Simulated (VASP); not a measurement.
# MgNb2O5 (I4/m) in VASP: single point with PBE

Aim: the single point of MgNb2O5 with PBE.

All numbers are computed with VASP 6.6.1; they aren't measurements. Logs are shortened: lines on timing, memory, paths and dates and some standing lists are left out, and cuts for length are marked.

**1. The cell of the first run**

Symmetry: I4/m, No. 87, tetragonal system. Conventional cell: a = 6.965 Å, b = 6.965 Å, c = 5.206 Å, α = 90.00°, β = 90.00°, γ = 90.00°. Within 2.7 Å of Mg (site symmetry 4/m) lie 6 O at 2.00 to 2.60 Å. Within 2.7 Å of Nb (site symmetry -4) lie 4 O at 1.97 Å and 2 Nb at 2.60 Å. O (site symmetry m) has 2 Nb at 1.97 Å and 1 Mg at 2.00 Å within 2.6 Å. O (site symmetry 4/m) has 2 Mg at 2.60 Å and 8 O at 3.28 Å within 3.4 Å.

The cell was generated, and may not be a known phase.

**2. Single point, PBE**

INCAR

```
ALGO = Normal ; EDIFF = 1E-6
ENCUT = 600 ; GGA = PE
GGA_COMPAT = False ; ISIF = 2
ISMEAR = 0 ; LASPH = True
LCHARG = False ; LREAL = False
LWAVE = False ; NBANDS = 39
NELM = 120 ; PREC = Accurate
SIGMA = 0.15
```

KPOINTS

```
k-points
0
Gamma
  3 3 3
```

POSCAR

```
MgNb2O5
1.0
   -3.4823279441      3.4823279441      2.6029668236
    3.4823279441     -3.4823279441      2.6029668236
    3.4823279441      3.4823279441     -2.6029668236
Mg Nb O
1 2 5
Direct
    0.0000000000      0.0000000000      0.0000000000
    0.2500000000      0.7500000000      0.5000000000
    0.7500000000      0.2500000000      0.5000000000
    0.0036254181      0.7127251381      0.7163505562
    0.7127251381      0.9963745819      0.7090997200
    0.2872748619      0.0036254181      0.2909002800
    0.9963745819      0.2872748619      0.2836494438
    0.5000000000      0.5000000000      0.0000000000
```

Potentials or basis: VASP PAW PBE potentials, release 64 (Mg, Nb_sv, O).

On the command line:

```bash
$ cat potpaw_PBE.64/Mg/POTCAR potpaw_PBE.64/Nb_sv/POTCAR potpaw_PBE.64/O/POTCAR > POTCAR
$ mpirun -np 1 vasp_std > vasp.out
```

OUTCAR:

```text
EDIFF = 1E-6
   ENCUT = 600
   GGA = PE
   ISIF = 2
   ISMEAR = 0
   LASPH = True
   LREAL = False
   NELM = 120
   PREC = Accurate

 ion  position               nearest neighbor table
   1  0.000  0.000  0.000-   4 2.00   5 2.00   6 2.00   7 2.00   8 2.60   8 2.60
   2  0.250  0.750  0.500-   5 1.97   6 1.97   4 1.97   7 1.97   3 2.60   3 2.60
   3  0.750  0.250  0.500-   5 1.97   6 1.97   4 1.97   7 1.97   2 2.60   2 2.60
   4  0.004  0.713  0.716-   2 1.97   3 1.97   1 2.00
   5  0.713  0.996  0.709-   2 1.97   3 1.97   1 2.00
   6  0.287  0.004  0.291-   2 1.97   3 1.97   1 2.00
   7  0.996  0.287  0.284-   2 1.97   3 1.97   1 2.00
   8  0.500  0.500  0.000-   1 2.60   1 2.60

  LATTYP: Found a body centered tetragonal cell.
 ALAT       =     6.9646558882
 C/A-ratio  =     0.7474789467

  Lattice vectors:

 A1 = (  -3.4823279441,   3.4823279441,   2.6029668236)
 A2 = (   3.4823279441,  -3.4823279441,   2.6029668236)
 A3 = (   3.4823279441,   3.4823279441,  -2.6029668236)

Analysis of symmetry for initial positions (statically):
=====================================================================
 Subroutine PRICEL returns:
 Original cell was already a primitive cell.

 Routine SETGRP: Setting up the symmetry group for a
 body centered tetragonal supercell.

 Subroutine GETGRP returns: Found  8 space group operations
 (whereof  8 operations were pure point group operations)
 out of a pool of 16 trial point group operations.

The static configuration has the point symmetry C_4h.

Analysis of symmetry for dynamics (positions and initial velocities):
=====================================================================
 Subroutine PRICEL returns:
 Original cell was already a primitive cell.

 Routine SETGRP: Setting up the symmetry group for a
 body centered tetragonal supercell.

 Subroutine GETGRP returns: Found  8 space group operations
 (whereof  8 operations were pure point group operations)
 out of a pool of 16 trial point group operations.

The dynamic configuration has the point symmetry C_4h.

 Subroutine INISYM returns: Found  8 space group operations
 (whereof  8 operations are pure point group operations),
 and found     1 'primitive' translations

----------------------------------------------------------------------------------------

                                     Primitive cell

  volume of cell :     126.2606

  direct lattice vectors                    reciprocal lattice vectors
    -3.482327944  3.482327944  2.602966824     0.000000000  0.143582112  0.192088503
     3.482327944 -3.482327944  2.602966824     0.143582112  0.000000000  0.192088503
     3.482327944  3.482327944 -2.602966824     0.143582112  0.143582112  0.000000000

  length of vectors
     5.570336804  5.570336804  5.570336804     0.239820382  0.239820382  0.203055770

  position of ions in fractional coordinates (direct lattice)
     0.000000000  0.000000000  0.000000000
     0.250000000  0.750000000  0.500000000
     0.750000000  0.250000000  0.500000000
     0.003625418  0.712725138  0.716350556
     0.712725138  0.996374582  0.709099720
     0.287274862  0.003625418  0.290900280
     0.996374582  0.287274862  0.283649444
     0.500000000  0.500000000  0.000000000

  ion indices of the primitive-cell ions
   primitive index   ion index
                 1           1
                 2           2
                 3           3
                 4           4
                 5           5
                 6           6
                 7           7
                 8           8

----------------------------------------------------------------------------------------

 KPOINTS: k-points

Automatic generation of k-mesh.
 Grid dimensions read from file:
 generate k-points for:    3    3    3

 Generating k-lattice:

  Cartesian coordinates                     Fractional coordinates (reciprocal lattice)
     0.000000000  0.047860704  0.064029501     0.333333333  0.000000000  0.000000000
     0.047860704  0.000000000  0.064029501     0.000000000  0.333333333  0.000000000
     0.047860704  0.047860704  0.000000000     0.000000000  0.000000000  0.333333333

  Length of vectors
     0.079940127  0.079940127  0.067685257

  Shift w.r.t. Gamma in fractional coordinates (k-lattice)
     0.000000000  0.000000000  0.000000000

 Subroutine IBZKPT returns following result:
 ===========================================

 Found      6 irreducible k-points:

 Following reciprocal coordinates:
            Coordinates               Weight
  0.000000  0.000000  0.000000      1.000000
  0.333333  0.000000  0.000000      8.000000
  0.333333  0.333333  0.000000      8.000000
 -0.333333  0.333333  0.000000      4.000000
 -0.333333  0.333333  0.333333      4.000000
 -0.333333 -0.333333  0.333333      2.000000
   k-points           NKPTS =      6   k-points in BZ     NKDIM =      6   number of bands    NBANDS=     39
   number of dos      NEDOS =    301   number of ions     NIONS =      8
   total plane-waves  NPLWV = 110592
   dimension x,y,z NGX =    48 NGY =   48 NGZ =   48
   dimension x,y,z NGXF=    96 NGYF=   96 NGZF=   96
   ions per type =               1   2   5
   NGX,Y,Z   is equivalent  to a cutoff of  14.33, 14.33, 14.33 a.u.
   NGXF,Y,Z  is equivalent  to a cutoff of  28.65, 28.65, 28.65 a.u.
 SYSTEM =  unknown system
   PREC   = accura    normal or accurate (medium, high low for compatibility)
   ISTART =      0    job   : 0-new  1-cont  2-samecut
   ICHARG =      2    charge: 1-file 2-atom 10-const
   ISPIN  =      1    spin polarized calculation?
   LNONCOLLINEAR =      F non collinear calculations
   LSORBIT =      F    spin-orbit coupling
   LASPH  =      T    aspherical Exc in radial PAW
   ENCUT  =  600.0 eV  44.10 Ry    6.64 a.u.  11.13 11.13 11.13*2*pi/ulx,y,z
   NELM   =    120;   NELMIN=  2; NELMDL= -5     # of ELM steps
   EDIFF  = 0.1E-05   stopping-criterion for ELM
   LREAL  =      F    real-space projection
   EDIFFG = 0.1E-04   stopping-criterion for IOM
   NSW    =      0    number of steps for IOM
   IBRION =     -1    ionic relax: 0-MD 1-quasi-New 2-CG
   NFREE  =      0    steps in history (QN), initial steepest desc. (CG)
   ISIF   =      2    stress and relaxation
   ISYM   =      2    0-nonsym 1-usesym 2-fastsym
   POTIM  = 0.5000    time-step for ionic-motion
   TEBEG  =    0.0;   TEEND  =   0.0 temperature during run
   PSTRESS=    0.0 pullay stress
   NELECT =      58.0000    total number of electrons
   NUPDOWN=      -1.0000    fix difference up-down
   EMIN   =  10.00;   EMAX   =-10.00  energy-range for DOS
   EFERMI =   0.00;   METHOD = LEGACY
   ISMEAR =     0;   SIGMA  =   0.15  broadening in eV -4-tet -1-fermi 0-gaus
   EFERMI_NEDOS =   21; number of points for ismear=-14 and -15
   IALGO  =     38    algorithm
   IMIX   =      4    mixing-type and parameters
     AMIX     =   0.40;   BMIX     =  1.00
     AMIX_MAG =   1.60;   BMIX_MAG =  1.00
  volume/ion in A,a.u.               =      15.78       106.51
  Fermi-wavevector in a.u.,A,eV,Ry     =   1.263169  2.387044 21.709405  1.595596
  Thomas-Fermi vector in A             =   2.396540
   LORBIT       =      0    0 simple, 1 ext, 2 COOP (PROOUT), +10 PAW based schemes
   GGA     = PE    functional components
   LHFCALC =     F    Hartree Fock is set to
   AEXX    =    0.0000 exact exchange contribution
   IVDW    =     0    specifies the selected vdW correction
   LEPSILON=     F    determine dielectric tensor
   LRPA    =     F    only Hartree local field effects (RPA)
 non-spin polarized calculation
 Gauss-broadening in eV      SIGMA  =   0.15
  energy-cutoff  :      600.00
  volume of cell :      126.26
 maximum number of plane-waves:      4229
 NGX is ok and might be reduce to    48
   NGX = 23   NGY = 23   NGZ = 23

 number of electron      58.0000002 magnetization

 Free energy of the ion-electron system (eV)
  ---------------------------------------------------
  ext. energy  EPLUGINS =         0.00000000
  ---------------------------------------------------
  free energy    TOTEN  =       -60.84144710 eV

  energy without entropy =      -60.81898230  energy(sigma->0) =      -60.83021470

 E-fermi :   3.6725     XC(G=0):  -9.3215

 val. band max:        3.5323592799   @ k =   0.3333   0.3333   0.0000
 cond. band min:       3.7644541122   @ k =  -0.3333   0.3333   0.3333
 fundamental gap:      0.2320948322
 Fermi energy:         3.6724529521

 k-point     1 :       0.0000    0.0000    0.0000
  band No.  band energies     occupation
      1     -52.8807      2.00000
      2     -52.5707      2.00000
      3     -30.1120      2.00000
      4     -29.1915      2.00000
      5     -29.1915      2.00000
      6     -28.7648      2.00000
[... 31 lines left out ...]
     38       7.6397      0.00000
     39       7.8991      0.00000

 k-point     2 :       0.3333    0.0000    0.0000
  band No.  band energies     occupation
      1     -52.8053      2.00000
      2     -52.6504      2.00000
      3     -29.5915      2.00000
      4     -29.1172      2.00000
      5     -29.1171      2.00000
      6     -28.8465      2.00000
[... 31 lines left out ...]
     38       8.3225      0.00000
     39       8.3403      0.00000

 k-point     3 :       0.3333    0.3333    0.0000
  band No.  band energies     occupation
      1     -52.8053      2.00000
      2     -52.6504      2.00000
      3     -29.5920      2.00000
      4     -29.1191      2.00000
      5     -29.1166      2.00000
      6     -28.8467      2.00000
[... 31 lines left out ...]
     38       8.4809      0.00000
     39       8.7170      0.00000

 k-point     4 :      -0.3333    0.3333    0.0000
  band No.  band energies     occupation
      1     -52.8806      2.00000
      2     -52.5707      2.00000
      3     -30.1125      2.00000
      4     -29.1938      2.00000
      5     -29.1912      2.00000
      6     -28.7649      2.00000
[... 31 lines left out ...]
     38       7.7064      0.00000
     39       7.8367      0.00000

 k-point     5 :      -0.3333    0.3333    0.3333
  band No.  band energies     occupation
      1     -52.8806      2.00000
      2     -52.5707      2.00000
      3     -30.1131      2.00000
      4     -29.1934      2.00000
      5     -29.1933      2.00000
      6     -28.7640      2.00000
[... 31 lines left out ...]
     38       7.7671      0.00000
     39       7.7823      0.00000

 k-point     6 :      -0.3333   -0.3333    0.3333
  band No.  band energies     occupation
      1     -52.8053      2.00000
      2     -52.6504      2.00000
      3     -29.5925      2.00000
      4     -29.1184      2.00000
      5     -29.1184      2.00000
      6     -28.8457      2.00000
[... 31 lines left out ...]
     38       8.3609      0.00000
     39       9.5055      0.00000

------------------------ aborting loop because EDIFF is reached ----------------------------------------

  FORCE on cell =-STRESS in cart. coord.  units (eV):
  Direction    XX          YY          ZZ          XY          YZ          ZX
  --------------------------------------------------------------------------------------
  -------------------------------------------------------------------------------------
  Total       -0.3727536     -0.3727536     -0.1549154     -0.0000000      0.0000000     -0.0000000
  in kB       -4.7300368     -4.7300368     -1.9657908     -0.0000003      0.0000000     -0.0000000
  external PRESSURE =      -3.8086215 kB  Pullay stress =       0.0000000 kB

 VOLUME and BASIS-vectors are now :
 -----------------------------------------------------------------------------
  energy-cutoff  :      600.00
  volume of cell :      126.26
      direct lattice vectors                 reciprocal lattice vectors
    -3.482327944  3.482327944  2.602966824     0.000000000  0.143582112  0.192088503
     3.482327944 -3.482327944  2.602966824     0.143582112  0.000000000  0.192088503
     3.482327944  3.482327944 -2.602966824     0.143582112  0.143582112  0.000000000

 POSITION                                       TOTAL-FORCE (eV/Angst)
 -----------------------------------------------------------------------------------
      0.00000      0.00000      0.00000         0.000000     -0.000000     -0.000000
      3.48233     -0.00000      1.30148         0.000000     -0.000000      0.000000
     -0.00000      3.48233      1.30148         0.000000      0.000000     -0.000000
      4.96389      0.02525     -0.00000         0.019122     -0.011053     -0.000000
      3.45708      1.48156      2.60297         0.011053      0.019122     -0.000000
      0.02525      2.00077     -0.00000        -0.011053     -0.019122      0.000000
     -1.48156      3.45708      2.60297        -0.019122      0.011053      0.000000
      0.00000      0.00000      2.60297         0.000000     -0.000000     -0.000000
 -----------------------------------------------------------------------------------
    total drift:                               -0.000000     -0.000000      0.000000

  FREE ENERGIE OF THE ION-ELECTRON SYSTEM (eV)
  ---------------------------------------------------
  free  energy   TOTEN  =       -60.8414470992 eV

  energy  without entropy=      -60.8189823016  energy(sigma->0) =      -60.83021470
```

Run time: 84 s. Hardware: 1 thread of Intel Xeon (Emerald Rapids), shared host; peak memory 0.34 GiB.

Results:

| Item | Value |
| --- | --- |
| Free energy | -60.8414 eV |
| Pressure | -0.4 GPa |
| Largest force | 0.022 eV/Å |
| Band gap on the k mesh | 0.23 eV (least direct gap 0.37 eV) |

Forces on the atoms (eV/Å):
```
Mg   0.000  0.000  0.000
Nb   0.000  0.000  0.000
Nb   0.000  0.000  0.000
O    0.019 -0.011  0.000
O    0.011  0.019  0.000
O   -0.011 -0.019  0.000
O   -0.019  0.011  0.000
O    0.000  0.000  0.000
```

Stress tensor (GPa, compression positive):
```
-0.47  0.00  0.00
 0.00 -0.47  0.00
 0.00  0.00 -0.20
```

Levels at points of the mesh, in eV from the valence-band top:
```
           k point  band 27  band 28  band 29  band 30  band 31  band 32
(0.00, 0.00, 0.00)    -0.45    -0.14    -0.14     0.44     0.50     2.05
```

Caveat: the k points lie up to 0.50 Å⁻¹ apart. A k mesh can miss the band edges.
